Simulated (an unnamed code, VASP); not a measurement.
## Two plane-wave programs on V2BN

```
V B N
1.0
    -0.00032    0.00175   -2.92705
     0.00612   -3.78141    0.00208
    -7.55885    0.01230   -0.00067
V B N
4 2 2
Direct
  0.99979 0.99999 0.75000
  0.00021 0.00000 0.25000
  0.99999 0.50000 0.00000
  0.00001 0.50000 0.50000
  0.49989 0.50000 0.75000
  0.50012 0.50001 0.25000
  0.00000 0.00000 0.50000
  0.00000 0.00000 0.00000
```

Change from the starting cell: cell x2, atoms moved at random (sigma 0.05 Å) and cell strained at random (1.5 %), then relaxed without symmetry.

Alike in both runs: functional PBE; k mesh 8 × 6 × 4; occupations gaussian, width 0.2 eV; no spin polarisation.

The unnamed code relaxed the structure, and its values are those at the end. VASP's run is a single point on that final structure, the one shown.

|  | VASP | unnamed code |
| --- | --- | --- |
| version | VASP 6.6.1 | unnamed code |
| potentials or method | VASP PAW PBE potentials, release 64 (V_sv, B, N), cutoff 520 eV | scalar-relativistic, plane waves, PAW |
| valence electrons in the cell | 68 | 68 |

|  | VASP | unnamed code | unnamed code less VASP |
| --- | --- | --- | --- |
| gap on the k mesh at the Fermi level (eV) | none | none | - |
| pressure (GPa) | 0.6 | 0.1 | -0.51 |

A gap of «none» marks a metal or a gap that the smearing closes.

How long it took:

|  | unnamed code | VASP |
| --- | --- | --- |
| wall time | 288 s | not given |
| run on | 1 thread | 1 core |
| processor | Arm Neoverse V1 | Intel Xeon 6975P-C (Granite Rapids) |
| launch command | `dft run input.yaml --threads 1 --pin off --max-ram 2560MiB --backend cpu --events-out ev --progress --plain --runs-dir out` | `mpirun -np 1 vasp_std > vasp.out` |

Each run was timed once on a shared host, so it is rough. The unnamed code's time covers its whole relaxation, of 7 steps. The unnamed code was a development build. These times show the scale of the cost.
